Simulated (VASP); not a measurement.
# FeIBr in VASP: further runs

Aim: see how the results for FeIBr move with the level of theory and the settings. Levels: PBE, r2SCAN. Tasks: single point.

All numbers are computed with VASP 6.6.1; they aren't measurements. Logs are shortened: lines on timing, memory, paths and dates and some standing lists are left out, and cuts for length are marked.

### 1 The cell of the first run

The cell holds a slab with vacuum, 3 atoms: a = 3.734 Å, b = 3.734 Å, c = 30.040 Å, α = 90.00°, β = 90.00°, γ = 120.00°.

### 2 Single point, PBE

The input, INCAR:

```
SYSTEM = FeIBr
ALGO = Normal
DIPOL = 0.5 0.5 0.300
EDIFF = 1E-6
ENCUT = 520
GGA = PE
IDIPOL = 3
ISIF = 2
ISMEAR = 0
LASPH = .True.
LCHARG = .True.
LDIPOL = .True.
LELF = .True.
LREAL = .False.
LVACPOTAV = .True.
LVHAR = .True.
LWAVE = .False.
NBANDS = 18
NELM = 80
PREC = Accurate
SIGMA = 0.01
```

The input, KPOINTS:

```
k-points
0
Gamma
  12 12 1
  0 0 0
```

The input, POSCAR:

```
FeIBr
1.0
    3.7341910151      0.0000000000      0.0000000000
   -1.8670955075      3.2339042816      0.0000000000
    0.0000000000      0.0000000000     30.0400842064
Fe Br I
1 1 1
Direct
    0.0000000000      0.0000000000      0.3006199533
    0.3333333333      0.6666666667      0.3450613279
    0.6666666667      0.3333333333      0.2531177972
```

Potentials or basis: VASP PAW PBE potentials, release 64 (Fe, Br, I).

Run with:

```sh
$ cat potpaw_PBE.64/Fe/POTCAR potpaw_PBE.64/Br/POTCAR potpaw_PBE.64/I/POTCAR > POTCAR
$ mpirun -np 1 vasp_std > vasp.out
```

OUTCAR:

```text
SYSTEM = FeIBr
   EDIFF = 1E-6
   ENCUT = 520
   GGA = PE
   ISIF = 2
   ISMEAR = 0
   LASPH = .True.
   LREAL = .False.
   NELM = 80
   PREC = Accurate

 ion  position               nearest neighbor table
   1  0.000  0.000  0.301-   2 2.54   2 2.54   2 2.54   3 2.59   3 2.59   3 2.59
   2  0.333  0.667  0.345-   1 2.54   1 2.54   1 2.54
   3  0.667  0.333  0.253-   1 2.59   1 2.59   1 2.59

  LATTYP: Found a hexagonal cell.
 ALAT       =     3.7341910151
 C/A-ratio  =     8.0446029903

  Lattice vectors:

 A1 = (   3.7341910151,   0.0000000000,   0.0000000000)
 A2 = (  -1.8670955075,   3.2339042816,   0.0000000000)
 A3 = (   0.0000000000,   0.0000000000,  30.0400842064)

Analysis of symmetry for initial positions (statically):
=====================================================================
 Subroutine PRICEL returns:
 Original cell was already a primitive cell.

 Routine SETGRP: Setting up the symmetry group for a
 hexagonal supercell.

 Subroutine GETGRP returns: Found  6 space group operations
 (whereof  6 operations were pure point group operations)
 out of a pool of 24 trial point group operations.

The static configuration has the point symmetry C_3v.

Analysis of symmetry for dynamics (positions and initial velocities):
=====================================================================
 Subroutine PRICEL returns:
 Original cell was already a primitive cell.

 Routine SETGRP: Setting up the symmetry group for a
 hexagonal supercell.

 Subroutine GETGRP returns: Found  6 space group operations
 (whereof  6 operations were pure point group operations)
 out of a pool of 24 trial point group operations.

The dynamic configuration has the point symmetry C_3v.

 Subroutine INISYM returns: Found  6 space group operations
 (whereof  6 operations are pure point group operations),
 and found     1 'primitive' translations

----------------------------------------------------------------------------------------

                                     Primitive cell

  volume of cell :     362.7645

  direct lattice vectors                    reciprocal lattice vectors
     3.734191015  0.000000000  0.000000000     0.267795621  0.154611874  0.000000000
    -1.867095507  3.233904282  0.000000000     0.000000000  0.309223747  0.000000000
     0.000000000  0.000000000 30.040084206     0.000000000  0.000000000  0.033288855

  length of vectors
     3.734191015  3.734191015 30.040084206     0.309223747  0.309223747  0.033288855

  position of ions in fractional coordinates (direct lattice)
     0.000000000  0.000000000  0.300619953
     0.333333333  0.666666667  0.345061328
     0.666666667  0.333333333  0.253117797

  ion indices of the primitive-cell ions
   primitive index   ion index
                 1           1
                 2           2
                 3           3

----------------------------------------------------------------------------------------

 KPOINTS: k-points

Automatic generation of k-mesh.
 Grid dimensions read from file:
 generate k-points for:   12   12    1

 Generating k-lattice:

  Cartesian coordinates                     Fractional coordinates (reciprocal lattice)
     0.022316302  0.012884323  0.000000000     0.083333333  0.000000000  0.000000000
     0.000000000  0.025768646  0.000000000     0.000000000  0.083333333  0.000000000
     0.000000000  0.000000000  0.033288855     0.000000000  0.000000000  1.000000000

  Length of vectors
     0.025768646  0.025768646  0.033288855

  Shift w.r.t. Gamma in fractional coordinates (k-lattice)
     0.000000000  0.000000000  0.000000000

 Subroutine IBZKPT returns following result:
 ===========================================

 Found     19 irreducible k-points:

 Following reciprocal coordinates:
            Coordinates               Weight
  0.000000  0.000000  0.000000      1.000000
  0.083333 -0.000000  0.000000      6.000000
  0.166667 -0.000000  0.000000      6.000000
  0.250000  0.000000  0.000000      6.000000
  0.333333 -0.000000  0.000000      6.000000
  0.416667  0.000000  0.000000      6.000000
[... 11 lines left out ...]
  0.333333  0.250000  0.000000     12.000000
  0.333333  0.333333  0.000000      2.000000
   k-points           NKPTS =     19   k-points in BZ     NKDIM =     19   number of bands    NBANDS=     18
   number of dos      NEDOS =    301   number of ions     NIONS =      3
   total plane-waves  NPLWV = 175616
   dimension x,y,z NGX =    28 NGY =   28 NGZ =  224
   dimension x,y,z NGXF=    56 NGYF=   56 NGZF=  448
   ions per type =               1   1   1
   NGX,Y,Z   is equivalent  to a cutoff of  12.47, 12.47, 12.40 a.u.
   NGXF,Y,Z  is equivalent  to a cutoff of  24.93, 24.93, 24.79 a.u.
 SYSTEM =  FeIBr
   PREC   = accura    normal or accurate (medium, high low for compatibility)
   ISTART =      0    job   : 0-new  1-cont  2-samecut
   ICHARG =      2    charge: 1-file 2-atom 10-const
   ISPIN  =      1    spin polarized calculation?
   LNONCOLLINEAR =      F non collinear calculations
   LSORBIT =      F    spin-orbit coupling
   LASPH  =      T    aspherical Exc in radial PAW
   ENCUT  =  520.0 eV  38.22 Ry    6.18 a.u.   6.94  6.94 55.85*2*pi/ulx,y,z
   NELM   =     80;   NELMIN=  2; NELMDL= -5     # of ELM steps
   EDIFF  = 0.1E-05   stopping-criterion for ELM
   LREAL  =      F    real-space projection
   EDIFFG = 0.1E-04   stopping-criterion for IOM
   NSW    =      0    number of steps for IOM
   IBRION =     -1    ionic relax: 0-MD 1-quasi-New 2-CG
   NFREE  =      0    steps in history (QN), initial steepest desc. (CG)
   ISIF   =      2    stress and relaxation
   ISYM   =      2    0-nonsym 1-usesym 2-fastsym
   POTIM  = 0.5000    time-step for ionic-motion
   TEBEG  =    0.0;   TEEND  =   0.0 temperature during run
   PSTRESS=    0.0 pullay stress
   NELECT =      22.0000    total number of electrons
   NUPDOWN=      -1.0000    fix difference up-down
   EMIN   =  10.00;   EMAX   =-10.00  energy-range for DOS
   EFERMI =   0.00;   METHOD = LEGACY
   ISMEAR =     0;   SIGMA  =   0.01  broadening in eV -4-tet -1-fermi 0-gaus
   EFERMI_NEDOS =   21; number of points for ismear=-14 and -15
   IALGO  =     38    algorithm
   IMIX   =      4    mixing-type and parameters
     AMIX     =   0.40;   BMIX     =  1.00
     AMIX_MAG =   1.60;   BMIX_MAG =  1.00
  volume/ion in A,a.u.               =     120.92       816.02
  Fermi-wavevector in a.u.,A,eV,Ry     =   0.643192  1.215457  5.628679  0.413696
  Thomas-Fermi vector in A             =   1.710111
   LORBIT       =      0    0 simple, 1 ext, 2 COOP (PROOUT), +10 PAW based schemes
   GGA     = PE    functional components
   LHFCALC =     F    Hartree Fock is set to
   AEXX    =    0.0000 exact exchange contribution
   IVDW    =     0    specifies the selected vdW correction
   LEPSILON=     F    determine dielectric tensor
   LRPA    =     F    only Hartree local field effects (RPA)
 non-spin polarized calculation
 Gauss-broadening in eV      SIGMA  =   0.01
  energy-cutoff  :      520.00
  volume of cell :      362.76
 maximum number of plane-waves:      9809
 NGX is ok and might be reduce to    28
   NGX = 13   NGY = 13   NGZ =111

 number of electron      21.9999998 magnetization

 dipolmoment           0.000000      0.000000      0.054204 electrons x Angstroem

 Free energy of the ion-electron system (eV)
  ---------------------------------------------------
  ext. energy  EPLUGINS =         0.00000000
  ---------------------------------------------------
  free energy    TOTEN  =       -11.53287708 eV

  energy without entropy =      -11.53287708  energy(sigma->0) =      -11.53287708

 E-fermi :  -2.6616     XC(G=0):  -2.2867

 val. band max:       -2.7369488162   @ k =   0.2500   0.0000   0.0000
 cond. band min:      -2.0555358135   @ k =   0.2500   0.2500   0.0000
 fundamental gap:      0.6814130028
 Fermi energy:        -2.6615808378

 k-point     1 :       0.0000    0.0000    0.0000
  band No.  band energies     occupation
      1     -18.7886      2.00000
      2     -16.9339      2.00000
      3      -8.2527      2.00000
      4      -6.3390      2.00000
      5      -6.3390      2.00000
      6      -5.1969      2.00000
[... 10 lines left out ...]
     17       1.8636      0.00000
     18       2.3410      0.00000

 k-point     2 :       0.0833   -0.0000    0.0000
  band No.  band energies     occupation
      1     -18.7513      2.00000
      2     -16.8921      2.00000
      3      -8.1960      2.00000
      4      -6.5570      2.00000
      5      -6.3380      2.00000
      6      -5.0829      2.00000
[... 10 lines left out ...]
     17       2.1645      0.00000
     18       2.4445      0.00000

 k-point     3 :       0.1667   -0.0000    0.0000
  band No.  band energies     occupation
      1     -18.6477      2.00000
      2     -16.7718      2.00000
      3      -8.0473      2.00000
      4      -7.0076      2.00000
      5      -6.3352      2.00000
      6      -5.7784      2.00000
[... 10 lines left out ...]
     17       2.5486      0.00000
     18       2.7023      0.00000

 k-point     4 :       0.2500    0.0000    0.0000
  band No.  band energies     occupation
      1     -18.5021      2.00000
      2     -16.5908      2.00000
      3      -7.9293      2.00000
      4      -7.5312      2.00000
      5      -6.5443      2.00000
      6      -6.3294      2.00000
[... 270 lines left out ...]
      4      -7.9453      2.00000
      5      -7.2681      2.00000
      6      -6.4652      2.00000
[... 10 lines left out ...]
     17       4.3204      0.00000
     18       4.5178      0.00000

 k-point    18 :       0.3333    0.2500    0.0000
  band No.  band energies     occupation
      1     -18.1486      2.00000
      2     -16.0470      2.00000
      3      -8.5617      2.00000
      4      -7.9192      2.00000
      5      -7.5523      2.00000
      6      -6.6248      2.00000
[... 10 lines left out ...]
     17       4.6451      0.00000
     18       4.8822      0.00000

 k-point    19 :       0.3333    0.3333    0.0000
  band No.  band energies     occupation
      1     -18.1295      2.00000
      2     -16.0093      2.00000
      3      -8.3746      2.00000
      4      -8.0453      2.00000
      5      -7.7551      2.00000
      6      -6.7531      2.00000
[... 10 lines left out ...]
     17       4.9312      0.00000
     18       5.2965      0.00000

------------------------ aborting loop because EDIFF is reached ----------------------------------------

  FORCE on cell =-STRESS in cart. coord.  units (eV):
  Direction    XX          YY          ZZ          XY          YZ          ZX
  --------------------------------------------------------------------------------------
  -------------------------------------------------------------------------------------
  Total       -0.1453275     -0.1453275     -0.7730971     -0.0000000      0.0000000     -0.0000000
  in kB       -0.6418502     -0.6418502     -3.4144424     -0.0000000      0.0000000     -0.0000000
  external PRESSURE =      -1.5660476 kB  Pullay stress =       0.0000000 kB

 VOLUME and BASIS-vectors are now :
 -----------------------------------------------------------------------------
  energy-cutoff  :      520.00
  volume of cell :      362.76
      direct lattice vectors                 reciprocal lattice vectors
     3.734191015  0.000000000  0.000000000     0.267795621  0.154611874  0.000000000
    -1.867095507  3.233904282  0.000000000     0.000000000  0.309223747  0.000000000
     0.000000000  0.000000000 30.040084206     0.000000000  0.000000000  0.033288855

 POSITION                                       TOTAL-FORCE (eV/Angst)
 -----------------------------------------------------------------------------------
      0.00000      0.00000      9.03065         0.000000     -0.000000     -0.281963
     -0.00000      2.15594     10.36567        -0.000000      0.000000     -0.133735
      1.86710      1.07797      7.60368        -0.000000      0.000000      0.415698
 -----------------------------------------------------------------------------------
    total drift:                               -0.000000      0.000000      0.000093

  FREE ENERGIE OF THE ION-ELECTRON SYSTEM (eV)
  ---------------------------------------------------
  free  energy   TOTEN  =       -11.5328770830 eV

  energy  without entropy=      -11.5328770830  energy(sigma->0) =      -11.53287708

 vacuum level on the upper side and lower side of the slab         2.296         1.483
```

It took 3.6 min on 1 thread of Intel Xeon Platinum 8259CL at 2.50GHz (Skylake/Cascade Lake), shared host; peak memory 0.53 GiB.

What came out:

```yaml
Free_energy: -11.5329 eV
Largest_force: 0.416 eV/Å
Band_gap_on_the_k_mesh: 0.68 eV (least direct gap 0.73 eV)
```

Forces in eV/Å, atoms in the order of the input:
```
Fe   0.000  0.000 -0.282
Br   0.000  0.000 -0.134
I    0.000  0.000  0.416
```

Caveat: spin-orbit coupling is left out, which moves the levels of the heavy elements.

### 3 Single point, r2SCAN

POSCAR is that of step 2.

The input, INCAR.step1:

```
SYSTEM = FeIBr
  PREC = Accurate
  ENCUT = 520
  ISMEAR = 0
  SIGMA = 0.01
  LREAL = .FALSE.
  LASPH = .TRUE.
  NELM = 60
  LDIPOL = .TRUE.
  IDIPOL = 3
  DIPOL = 0.5 0.5 0.300
  NBANDS = 18
  GGA = PE
  ALGO = Normal
  EDIFF = 1E-4
  LWAVE = .TRUE.
  LCHARG = .FALSE.
```

The input, INCAR.step2:

```
SYSTEM = FeIBr
  PREC = Accurate
  ENCUT = 520
  EDIFF = 1E-6
  ISMEAR = 0
  SIGMA = 0.01
  LREAL = .FALSE.
  LASPH = .TRUE.
  NELM = 60
  ALGO = Normal
  ISIF = 2
  LWAVE = .FALSE.
  LCHARG = .TRUE.
  LDIPOL = .TRUE.
  IDIPOL = 3
  DIPOL = 0.5 0.5 0.300
  METAGGA = R2SCAN
  LMIXTAU = .TRUE.
  LELF = .TRUE.
  LVHAR = .TRUE.
  LVACPOTAV = .TRUE.
  NBANDS = 18
  ISTART = 1
```

The input, KPOINTS:

```
regular mesh
0
G
  12 12 1
  0 0 0
```

Potentials or basis: VASP PAW PBE potentials, release 64 (Fe, Br, I).

Run with:

```sh
$ cat potpaw_PBE.64/Fe/POTCAR potpaw_PBE.64/Br/POTCAR potpaw_PBE.64/I/POTCAR > POTCAR
$ cp INCAR.step1 INCAR
$ mpirun -np 1 vasp_std > vasp.out
$ cp INCAR.step2 INCAR
$ mpirun -np 1 vasp_std > vasp.out
```

Wall time 12 min (1 thread of Intel Xeon Platinum 8259CL at 2.50GHz (Skylake/Cascade Lake), shared host); peak memory 0.57 GiB.

The run converged. Its results:

```yaml
Free_energy: -52.4710 eV
Largest_force: 0.017 eV/Å
Band_gap_on_the_k_mesh: 1.47 eV (least direct gap 1.54 eV)
Ionisation_potential_of_the_upper_face: 5.67 eV
```

Forces on the atoms (eV/Å):
```
Fe   0.000  0.000 -0.017
Br   0.000  0.000  0.009
I    0.000  0.000  0.008
```

Levels at points of the mesh, in eV from the valence-band top:
| k point | band 9 | band 10 | band 11 | band 12 | band 13 | band 14 |
| --- | --- | --- | --- | --- | --- | --- |
| (0.00, 0.00, 0.00) | -0.54 | -0.54 | -0.22 | 2.18 | 2.18 | 4.43 |
| (0.50, 0.00, 0.00) | -0.60 | -0.22 | -0.19 | 2.02 | 2.04 | 4.48 |

Caveat: the PAW data sets were made with another functional, which shifts forces and pressure a little; spin-orbit coupling is left out, which moves the levels of the heavy elements.
